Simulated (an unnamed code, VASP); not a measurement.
TaN: VASP beside the unnamed code

```
CELL_PARAMETERS angstrom
-4.57200 2.63964 4.91800
4.57200 -2.63964 4.91800
4.57200 7.91894 -4.91800
ATOMIC_POSITIONS crystal
Ta 0.00000 0.00000 0.00000
Ta 0.50000 0.50000 0.00000
Ta 0.33333 0.83333 0.16667
Ta 0.83333 0.33333 0.16667
Ta 0.66667 0.66667 0.33333
Ta 0.16667 0.16667 0.33333
Ta 0.00000 0.50000 0.50000
Ta 0.50000 0.00000 0.50000
Ta 0.33333 0.33333 0.66667
Ta 0.83333 0.83333 0.66667
Ta 0.66667 0.16667 0.83333
Ta 0.16667 0.66667 0.83333
Ta 0.25000 0.25000 0.00000
Ta 0.75000 0.75000 0.00000
Ta 0.58333 0.08333 0.16667
Ta 0.08333 0.58333 0.16667
Ta 0.91667 0.91667 0.33333
Ta 0.41667 0.41667 0.33333
Ta 0.25000 0.75000 0.50000
Ta 0.75000 0.25000 0.50000
Ta 0.58333 0.58333 0.66667
Ta 0.08333 0.08333 0.66667
Ta 0.91667 0.41667 0.83333
Ta 0.41667 0.91667 0.83333
N 0.29167 0.12500 0.16667
N 0.79167 0.62500 0.16667
N 0.62500 0.95833 0.33333
N 0.12500 0.45833 0.33333
N 0.95833 0.79167 0.50000
N 0.45833 0.29167 0.50000
N 0.29167 0.62500 0.66667
N 0.79167 0.12500 0.66667
N 0.62500 0.45833 0.83333
N 0.12500 0.95833 0.83333
N 0.95833 0.29167 0.00000
N 0.45833 0.79167 0.00000
N 0.37500 0.54167 0.16667
N 0.87500 0.04167 0.16667
N 0.70833 0.37500 0.33333
N 0.20833 0.87500 0.33333
N 0.04167 0.20833 0.50000
N 0.54167 0.70833 0.50000
N 0.37500 0.04167 0.66667
N 0.87500 0.54167 0.66667
N 0.70833 0.87500 0.83333
N 0.20833 0.37500 0.83333
N 0.04167 0.70833 0.00000
N 0.54167 0.20833 0.00000
```

Alike in both runs: task single point; functional PBE; k mesh 2 × 2 × 2; occupations gaussian, width 0.05 eV; no spin polarisation.

```csv
,VASP,unnamed code
version,VASP 6.6.1,unnamed code
potentials or method,"VASP PAW PBE potentials, release 64 (Ta_pv, N)","scalar-relativistic, plane waves, PAW"
plane-wave cutoff (eV),520,420
valence electrons in the cell,384,432
```

VASP gave:

```
gap on the k mesh at the Fermi level (eV) : none
rms of the force components (eV/Å)        : 0.042
```

Problem. What did the unnamed code give for the same quantities?

Solution. gap on the k mesh at the Fermi level (eV): none; rms of the force components (eV/Å): 0.043.

Atom by atom the forces differ by 0.000 eV/Å (rms over components). A gap of «none» marks a metal or a gap that the smearing closes. VASP's potentials hold 384 valence electrons a cell and the unnamed code's 432, so a difference there can come from the potentials and not from the codes. The unnamed code's warnings: structure snapped to symmetry.

The k mesh is coarse, so the values compare programs but aren't converged. Neither program's run includes spin-orbit coupling.

Time and hardware:

- unnamed code: 6.1 s of wall time on 8 threads of an Arm Neoverse V2, started by `dft run input.yaml --threads 8 --pin off --max-ram 16384MiB --backend cpu --events-out ev --progress --plain --runs-dir out`.

Each time is that of a single run on a host shared with other jobs, which can slow it. A run may also have computed things that aren't shown. The unnamed code was a development build.
